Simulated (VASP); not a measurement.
# BaO (Fm-3m) in VASP: settings compared

BaO is run at these levels: r2SCAN, PBE; tasks: single point.

Program: VASP 6.6.1. These are calculated values, not measurements. Logs are shortened: lines on timing, memory, paths and dates and some standing lists are left out, and cuts for length are marked.

## Step 1: The cell of the first run

Symmetry: Fm-3m, No. 225, cubic system. Conventional cell: a = 5.388 Å, b = 5.388 Å, c = 5.388 Å, α = 90.00°, β = 90.00°, γ = 90.00°. Ba (site symmetry m-3m) has 6 O at 2.69 Å within 3.6 Å. Within 3.6 Å of O (site symmetry m-3m) lie 6 Ba at 2.69 Å.

## Step 2: Single point, r2SCAN

The input, POSCAR:

```
BaO
1.0
    0.0000000000      2.6938617990      2.6938617990
    2.6938617990      0.0000000000      2.6938617990
    2.6938617990      2.6938617990      0.0000000000
Ba O
1 1
Direct
    0.0000000000      0.0000000000      0.0000000000
    0.5000000000      0.5000000000      0.5000000000
```

The input, INCAR.step1:

```
PREC     = Accurate       # precision mode
ENCUT    = 1480           # plane-wave cutoff, eV
ISMEAR   = -1             # smearing method
SIGMA    = 0.05           # smearing width, eV
LREAL    = False          # projectors in reciprocal space
LASPH    = True           # aspherical terms in the spheres
NELM     = 120            # most SCF steps
NBANDS   = 15             # bands
GGA      = PE             # functional
ALGO     = Normal         # electronic algorithm
EDIFF    = 1E-5           # SCF threshold, eV
LWAVE    = True           # write WAVECAR
LCHARG   = False          # write CHGCAR
GGA_COMPAT= False
```

The input, INCAR.step2:

```
PREC     = Accurate       # precision mode
ENCUT    = 1480           # plane-wave cutoff, eV
EDIFF    = 1E-6           # SCF threshold, eV
ISMEAR   = -1             # smearing method
SIGMA    = 0.05           # smearing width, eV
LREAL    = False          # projectors in reciprocal space
LASPH    = True           # aspherical terms in the spheres
NELM     = 120            # most SCF steps
ALGO     = Normal         # electronic algorithm
ISIF     = 2              # what is computed and relaxed
LWAVE    = False          # write WAVECAR
LCHARG   = False          # write CHGCAR
METAGGA  = R2SCAN         # meta-GGA
LMIXTAU  = True         
NBANDS   = 15             # bands
ISTART   = 1            
GGA_COMPAT= False
```

The input, KPOINTS:

```
Automatic mesh
0
Gamma
  8 8 8
```

Potentials or basis: VASP PAW PBE potentials, release 64 (Ba_sv, O_h).

Launch:

```bash
cat potpaw_PBE.64/Ba_sv/POTCAR potpaw_PBE.64/O_h/POTCAR > POTCAR
cp INCAR.step1 INCAR
mpirun -np 1 vasp_std > vasp.out
cp INCAR.step2 INCAR
mpirun -np 1 vasp_std > vasp.out
```

OUTCAR:

```text
PREC = Accurate
   ENCUT = 1480
   EDIFF = 1E-6
   ISMEAR = -1
   LREAL = False
   LASPH = True
   NELM = 120
   ISIF = 2
   METAGGA = R2SCAN
   ISTART = 1

 ion  position               nearest neighbor table
   1  0.000  0.000  0.000-   2 2.69   2 2.69   2 2.69   2 2.69   2 2.69   2 2.69
   2  0.500  0.500  0.500-   1 2.69   1 2.69   1 2.69   1 2.69   1 2.69   1 2.69

  LATTYP: Found a face centered cubic cell.
 ALAT       =     5.3877235980

  Lattice vectors:

 A1 = (   0.0000000000,   2.6938617990,   2.6938617990)
 A2 = (   2.6938617990,   0.0000000000,   2.6938617990)
 A3 = (   2.6938617990,   2.6938617990,   0.0000000000)

Analysis of symmetry for initial positions (statically):
=====================================================================
 Subroutine PRICEL returns:
 Original cell was already a primitive cell.

 Routine SETGRP: Setting up the symmetry group for a
 face centered cubic supercell.

 Subroutine GETGRP returns: Found 48 space group operations
 (whereof 48 operations were pure point group operations)
 out of a pool of 48 trial point group operations.

The static configuration has the point symmetry O_h .

Analysis of symmetry for dynamics (positions and initial velocities):
=====================================================================
 Subroutine PRICEL returns:
 Original cell was already a primitive cell.

 Routine SETGRP: Setting up the symmetry group for a
 face centered cubic supercell.

 Subroutine GETGRP returns: Found 48 space group operations
 (whereof 48 operations were pure point group operations)
 out of a pool of 48 trial point group operations.

The dynamic configuration has the point symmetry O_h .

 Subroutine INISYM returns: Found 48 space group operations
 (whereof 48 operations are pure point group operations),
 and found     1 'primitive' translations

----------------------------------------------------------------------------------------

                                     Primitive cell

  volume of cell :      39.0981

  direct lattice vectors                    reciprocal lattice vectors
     0.000000000  2.693861799  2.693861799    -0.185607146  0.185607146  0.185607146
     2.693861799  0.000000000  2.693861799     0.185607146 -0.185607146  0.185607146
     2.693861799  2.693861799  0.000000000     0.185607146  0.185607146 -0.185607146

  length of vectors
     3.809695891  3.809695891  3.809695891     0.321481007  0.321481007  0.321481007

  position of ions in fractional coordinates (direct lattice)
     0.000000000  0.000000000  0.000000000
     0.500000000  0.500000000  0.500000000

  ion indices of the primitive-cell ions
   primitive index   ion index
                 1           1
                 2           2

----------------------------------------------------------------------------------------

 KPOINTS: Automatic mesh

Automatic generation of k-mesh.
 Grid dimensions read from file:
 generate k-points for:    8    8    8

 Generating k-lattice:

  Cartesian coordinates                     Fractional coordinates (reciprocal lattice)
    -0.023200893  0.023200893  0.023200893     0.125000000  0.000000000  0.000000000
     0.023200893 -0.023200893  0.023200893     0.000000000  0.125000000  0.000000000
     0.023200893  0.023200893 -0.023200893     0.000000000  0.000000000  0.125000000

  Length of vectors
     0.040185126  0.040185126  0.040185126

  Shift w.r.t. Gamma in fractional coordinates (k-lattice)
     0.000000000  0.000000000  0.000000000

 Subroutine IBZKPT returns following result:
 ===========================================

 Found     29 irreducible k-points:

 Following reciprocal coordinates:
            Coordinates               Weight
  0.000000  0.000000  0.000000      1.000000
  0.125000  0.000000  0.000000      8.000000
  0.250000  0.000000  0.000000      8.000000
  0.375000  0.000000  0.000000      8.000000
  0.500000  0.000000  0.000000      4.000000
  0.125000  0.125000  0.000000      6.000000
[... 16 lines left out ...]
  0.500000  0.250000  0.125000     48.000000
 -0.375000  0.250000  0.125000     24.000000
 [... further k-points ...]
   k-points           NKPTS =     29   k-points in BZ     NKDIM =     29   number of bands    NBANDS=     15
   number of dos      NEDOS =    301   number of ions     NIONS =      2
   total plane-waves  NPLWV = 110592
   dimension x,y,z NGX =    48 NGY =   48 NGZ =   48
   dimension x,y,z NGXF=    96 NGYF=   96 NGZF=   96
   ions per type =               1   1
   NGX,Y,Z   is equivalent  to a cutoff of  20.95, 20.95, 20.95 a.u.
   NGXF,Y,Z  is equivalent  to a cutoff of  41.89, 41.89, 41.89 a.u.
 SYSTEM =  unknown system
   PREC   = accura    normal or accurate (medium, high low for compatibility)
   ISTART =      1    job   : 0-new  1-cont  2-samecut
   ICHARG =      0    charge: 1-file 2-atom 10-const
   ISPIN  =      1    spin polarized calculation?
   LNONCOLLINEAR =      F non collinear calculations
   LSORBIT =      F    spin-orbit coupling
   LASPH  =      T    aspherical Exc in radial PAW
   ENCUT  = 1480.0 eV 108.78 Ry   10.43 a.u.  11.95 11.95 11.95*2*pi/ulx,y,z
   NELM   =    120;   NELMIN=  2; NELMDL=  0     # of ELM steps
   EDIFF  = 0.1E-05   stopping-criterion for ELM
   LREAL  =      F    real-space projection
   EDIFFG = 0.1E-04   stopping-criterion for IOM
   NSW    =      0    number of steps for IOM
   IBRION =     -1    ionic relax: 0-MD 1-quasi-New 2-CG
   NFREE  =      0    steps in history (QN), initial steepest desc. (CG)
   ISIF   =      2    stress and relaxation
   ISYM   =      2    0-nonsym 1-usesym 2-fastsym
   POTIM  = 0.5000    time-step for ionic-motion
   TEBEG  =    0.0;   TEEND  =   0.0 temperature during run
   PSTRESS=    0.0 pullay stress
   NELECT =      16.0000    total number of electrons
   NUPDOWN=      -1.0000    fix difference up-down
   EMIN   =  10.00;   EMAX   =-10.00  energy-range for DOS
   EFERMI =   0.00;   METHOD = LEGACY
   ISMEAR =    -1;   SIGMA  =   0.05  broadening in eV -4-tet -1-fermi 0-gaus
   EFERMI_NEDOS =   21; number of points for ismear=-14 and -15
   IALGO  =     38    algorithm
   IMIX   =      4    mixing-type and parameters
     AMIX     =   0.40;   BMIX     =  1.00
     AMIX_MAG =   1.60;   BMIX_MAG =  1.00
  volume/ion in A,a.u.               =      19.55       131.92
  Fermi-wavevector in a.u.,A,eV,Ry     =   1.215429  2.296827 20.099439  1.477267
  Thomas-Fermi vector in A             =   2.350816
   LORBIT       =      0    0 simple, 1 ext, 2 COOP (PROOUT), +10 PAW based schemes
   METAGGA = R2SCAN    functional components
   LHFCALC =     F    Hartree Fock is set to
   AEXX    =    0.0000 exact exchange contribution
   IVDW    =     0    specifies the selected vdW correction
   LEPSILON=     F    determine dielectric tensor
   LRPA    =     F    only Hartree local field effects (RPA)
 non-spin polarized calculation
  energy-cutoff  :     1480.00
  volume of cell :       39.10
 maximum number of plane-waves:      5092
   NGX = 23   NGY = 23   NGZ = 23

 number of electron      16.0000001 magnetization

 Free energy of the ion-electron system (eV)
  ---------------------------------------------------
  ext. energy  EPLUGINS =         0.00000000
  ---------------------------------------------------
  free energy    TOTEN  =       -37.70899285 eV

  energy without entropy =      -37.70899285  energy(sigma->0) =      -37.70899285

 E-fermi :   3.4996     XC(G=0): -10.5891

 val. band max:        2.4854279060   @ k =   0.5000   0.5000   0.0000
 cond. band min:       4.4668720520   @ k =   0.5000   0.5000   0.0000
 fundamental gap:      1.9814441460
 Fermi energy:         3.4995651411

 k-point     1 :       0.0000    0.0000    0.0000
  band No.  band energies     occupation
      1     -24.2658      2.00000
      2     -13.7705      2.00000
      3      -8.1499      2.00000
      4      -8.1499      2.00000
      5      -8.1499      2.00000
      6       1.8619      2.00000
      7       1.8619      2.00000
      8       1.8619      2.00000
      9       6.9989      0.00000
     10       7.5214      0.00000
     11       7.5214      0.00000
     12       7.5214      0.00000
     13      10.1865      0.00000
     14      10.1865      0.00000
     15      12.9064      0.00000

 k-point     2 :       0.1250    0.0000    0.0000
  band No.  band energies     occupation
      1     -24.2124      2.00000
      2     -13.9057      2.00000
      3      -8.1987      2.00000
      4      -8.1702      2.00000
      5      -8.1702      2.00000
      6       1.5313      2.00000
      7       1.6308      2.00000
      8       1.6308      2.00000
      9       7.3178      0.00000
     10       7.7244      0.00000
     11       7.8470      0.00000
     12       7.8470      0.00000
     13      10.6532      0.00000
     14      10.6532      0.00000
     15      13.9927      0.00000

 k-point     3 :       0.2500    0.0000    0.0000
  band No.  band energies     occupation
      1     -24.0789      2.00000
      2     -14.2354      2.00000
      3      -8.3076      2.00000
      4      -8.2176      2.00000
      5      -8.2176      2.00000
      6       0.8831      2.00000
      7       1.1391      2.00000
      8       1.1391      2.00000
      9       7.2855      0.00000
     10       8.7326      0.00000
     11       8.7326      0.00000
     12       9.3470      0.00000
     13      11.8051      0.00000
     14      11.8051      0.00000
     15      16.3655      0.00000
[... 343 lines left out ...]
 k-point    23 :       0.5000    0.2500    0.1250
  band No.  band energies     occupation
      1     -23.8724      2.00000
      2     -14.4576      2.00000
      3      -8.9298      2.00000
      4      -8.7610      2.00000
      5      -8.2925      2.00000
      6       0.7139      2.00000
      7       0.9652      2.00000
      8       1.7312      2.00000
      9       6.8977      0.00000
     10       9.1382      0.00000
     11      10.6489      0.00000
     12      10.9354      0.00000
     13      13.1646      0.00000
     14      14.7561      0.00000
     15      16.7703      0.00000

 k-point    24 :      -0.3750    0.2500    0.1250
  band No.  band energies     occupation
      1     -23.8253      2.00000
      2     -14.5256      2.00000
      3      -8.9597      2.00000
      4      -8.9444      2.00000
      5      -8.2800      2.00000
      6       0.5692      2.00000
      7       1.3282      2.00000
      8       1.3586      2.00000
      9       7.7425      0.00000
     10       8.4173      0.00000
     11      11.1337      0.00000
     12      11.4411      0.00000
     13      13.7901      0.00000
     14      15.5122      0.00000
     15      16.2329      0.00000

 [... further k-points ...]

------------------------ aborting loop because EDIFF is reached ----------------------------------------

  FORCE on cell =-STRESS in cart. coord.  units (eV):
  Direction    XX          YY          ZZ          XY          YZ          ZX
  --------------------------------------------------------------------------------------
  -------------------------------------------------------------------------------------
  Total        2.4952320      2.4952320      2.4952320     -0.0000000      0.0000000      0.0000000
  in kB      102.2505318    102.2505318    102.2505318     -0.0000000      0.0000000      0.0000000
  external PRESSURE =     102.2505318 kB  Pullay stress =       0.0000000 kB

 VOLUME and BASIS-vectors are now :
 -----------------------------------------------------------------------------
  energy-cutoff  :     1480.00
  volume of cell :       39.10
      direct lattice vectors                 reciprocal lattice vectors
     0.000000000  2.693861799  2.693861799    -0.185607146  0.185607146  0.185607146
     2.693861799  0.000000000  2.693861799     0.185607146 -0.185607146  0.185607146
     2.693861799  2.693861799  0.000000000     0.185607146  0.185607146 -0.185607146

 POSITION                                       TOTAL-FORCE (eV/Angst)
 -----------------------------------------------------------------------------------
      0.00000      0.00000      0.00000        -0.000000     -0.000000      0.000000
      2.69386      2.69386      2.69386         0.000000      0.000000      0.000000
 -----------------------------------------------------------------------------------
    total drift:                               -0.000000     -0.000000     -0.000000

  FREE ENERGIE OF THE ION-ELECTRON SYSTEM (eV)
  ---------------------------------------------------
  free  energy   TOTEN  =       -37.7089928546 eV

  energy  without entropy=      -37.7089928545  energy(sigma->0) =      -37.70899285
```

Run time: 5.3 min. Hardware: 1 thread of Intel Xeon Platinum 8259CL at 2.50GHz (Skylake/Cascade Lake), shared host; peak memory 0.43 GiB.

Results:

```yaml
Free_energy: -37.7090 eV
Pressure: 10.2 GPa
Band_gap_on_the_k_mesh: 1.98 eV
```

Levels at points of the mesh, in eV from the valence-band top:
```tsv
k point	band 5	band 6	band 7	band 8	band 9	band 10	band 11	band 12
(0.00, 0.00, 0.00)	-10.64	-0.62	-0.62	-0.62	4.51	5.04	5.04	5.04
(0.50, 0.00, 0.00)	-10.77	-2.34	-1.93	-1.93	5.37	7.88	7.88	9.17
(0.50, 0.50, 0.00)	-11.38	-0.31	-0.31	0.00	1.98	6.90	9.91	10.52
```

Caveat: the cell stands under pressure; the PAW data sets were made with another functional, which shifts forces and pressure a little; spin-orbit coupling is left out, which moves the levels of the heavy elements.

## Step 3: Single point, PBE

This run uses another cell than the first one, of 20.38 Å³/atom.

The input, INCAR:

```
SYSTEM = BaO
PREC = Accurate ; ENCUT = 600
EDIFF = 1E-6 ; ISMEAR = -1
SIGMA = 0.05 ; LREAL = .False.
LASPH = .True. ; NELM = 120
ALGO = Normal ; ISIF = 2
LWAVE = .False. ; LCHARG = .False.
GGA = PE ; NBANDS = 15
GGA_COMPAT = .False.
```

The input, KPOINTS:

```
Automatic mesh
0
Gamma
  8 8 8
  0 0 0
```

The input, POSCAR:

```
BaO
1.0
    0.0000000000      2.7315430680      2.7315430680
    2.7315430680      0.0000000000      2.7315430680
    2.7315430680      2.7315430680      0.0000000000
Ba O
1 1
Direct
    0.0000000000      0.0000000000      0.0000000000
    0.5000000000      0.5000000000      0.5000000000
```

Potentials or basis: VASP PAW PBE potentials, release 64 (Ba_sv, O).

Launch:

```bash
cat potpaw_PBE.64/Ba_sv/POTCAR potpaw_PBE.64/O/POTCAR > POTCAR
mpirun -np 1 vasp_std > vasp.out
```

Run time: 20 s. Hardware: 1 thread of Intel Xeon Platinum 8488C (Sapphire Rapids), shared host; peak memory 0.18 GiB.

The run converged. Its results:

| Quantity | Value |
| --- | --- |
| Free energy | -11.7416 eV |
| Pressure | 6.7 GPa |
| Band gap on the k mesh | 1.82 eV |

Levels at points of the mesh, in eV from the valence-band top:
| k point | band 4 | band 5 | band 6 | band 7 | band 8 | band 9 | band 10 | band 11 | band 12 | band 13 |
| --- | --- | --- | --- | --- | --- | --- | --- | --- | --- | --- |
| (0.00, 0.00, 0.00) | -10.36 | -10.36 | -0.46 | -0.46 | -0.46 | 3.72 | 4.65 | 4.65 | 4.65 | 7.02 |
| (0.50, 0.00, 0.00) | -10.49 | -10.49 | -2.17 | -1.68 | -1.68 | 4.96 | 7.27 | 7.27 | 8.41 | 10.80 |
| (0.50, 0.50, 0.00) | -11.01 | -11.01 | -0.22 | -0.22 | 0.00 | 1.82 | 6.13 | 9.07 | 9.65 | 9.97 |

Caveat: the cell stands under pressure; spin-orbit coupling is left out, which moves the levels of the heavy elements. PBE gaps usually lie below the measured ones, often by a third to a half.

(Part 1 of 2 ends here.)
